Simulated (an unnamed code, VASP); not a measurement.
**SrC2 in VASP and in the unnamed code**

INCAR

```
PREC     = Accurate       # precision mode
ENCUT    = 520            # plane-wave cutoff, eV
EDIFF    = 1E-7           # SCF threshold, eV
ISMEAR   = -1             # smearing method
SIGMA    = 0.05           # smearing width, eV
LREAL    = False          # projectors in reciprocal space
LASPH    = True           # aspherical terms in the spheres
NELM     = 100            # most SCF steps
ALGO     = Normal         # electronic algorithm
ISIF     = 2              # what is computed and relaxed
LWAVE    = False          # write WAVECAR
LCHARG   = False          # write CHGCAR
NBANDS   = 16             # bands
```

KPOINTS

```
Automatic mesh
0
Gamma
  12 12 12
```

POSCAR

```
SrC2
1.0
   -1.9277225513      1.9277225513      3.2746416983
    1.9277225513     -1.9277225513      3.2746416983
    1.9277225513      1.9277225513     -3.2746416983
Sr C
1 2
Direct
    0.0000000000      0.0000000000      0.0000000000
    0.4047611118      0.4047611118      0.0000000000
    0.5952388882      0.5952388882      0.0000000000
```

Input for the unnamed code:

```yaml
crystal:
  lattice:
    - [-1.9277225513, 1.9277225513, 3.2746416983]
    - [1.9277225513, -1.9277225513, 3.2746416983]
    - [1.9277225513, 1.9277225513, -3.2746416983]
  atoms:
    - { symbol: Sr, position: [0.0, 0.0, 0.0] }
    - { symbol: C, position: [0.4047611118, 0.4047611118, 0.0] }
    - { symbol: C, position: [0.5952388882, 0.5952388882, 0.0] }
kpoints:
  mp_grid: { grid: [12, 12, 12] }
  band_path:
    path:
      - [0.0, 0.0, 0.0]
      - [0.0, 0.0, 0.5]
      - [0.25, 0.25, 0.25]
      - [0.0, 0.5, 0.0]
      - [0.0, 0.0, 0.0]
      - [0.5, 0.5, -0.5]
      - [0.3366366177, 0.6633633823, -0.3366366177]
      - [-0.3366366177, 0.3366366177, 0.3366366177]
      - [0.0, 0.0, 0.0]
    npoints: 6
scf:
  occupations: { method: fermi_dirac, width: 0.05 }
hamiltonian:
  xc: lda
  pseudopotentials: { kind: paw }
output:
  forces: true
  stress: true
  eigenvalues: true
  populations: true
  write_density: true
  write_potential: true
  elf: true
  volumetric_format: npy
```

Change from the starting cell: volume scaled by 0.85, PAW files.

Alike in both runs: task single point; functional LDA; k mesh 12 × 12 × 12; occupations fermi-dirac, width 0.05 eV; no spin polarisation.

|  | VASP | unnamed code |
| --- | --- | --- |
| version | VASP 6.6.1 | unnamed code |
| potentials or method | VASP PAW LDA potentials, release 64 (Sr_sv, C) | PAW with the unnamed code's default frozen-core files, scalar-relativistic |
| plane-wave cutoff (eV) | 520 | 420 |
| valence electrons in the cell | 18 | 18 |

|  | VASP | unnamed code | unnamed code less VASP |
| --- | --- | --- | --- |
| pressure (GPa) | 6.8 | 6.3 | -0.52 |
| traceless stress, the component that is largest in VASP (GPa) | 0.37 | 0.06 | -0.303 |
| rms of the force components (eV/Å) | 0.045 | 0.002 | -0.0439 |

LDA's correlation is that of Perdew and Zunger in VASP and of Perdew and Wang (1992) in the unnamed code. Atom by atom the forces differ by 0.047 eV/Å (rms over components).

Time and hardware:

|  | VASP | unnamed code |
| --- | --- | --- |
| wall time | not given | 7.6 s |
| run on | 1 core | 1 thread |
| processor | Intel Xeon Platinum 8488C (Sapphire Rapids) | Arm Neoverse V2 |
| launch command | `mpirun -np 1 vasp_std > vasp.out` | `dft run input.yaml --threads 1 --pin off --max-ram 3072MiB --backend cpu --events-out ev --progress --plain --runs-dir out` |

Each time is that of a single run on a host shared with other jobs, which can slow it. A time includes anything else that the run computed. The unnamed code was a development build. These times show the scale of the cost.
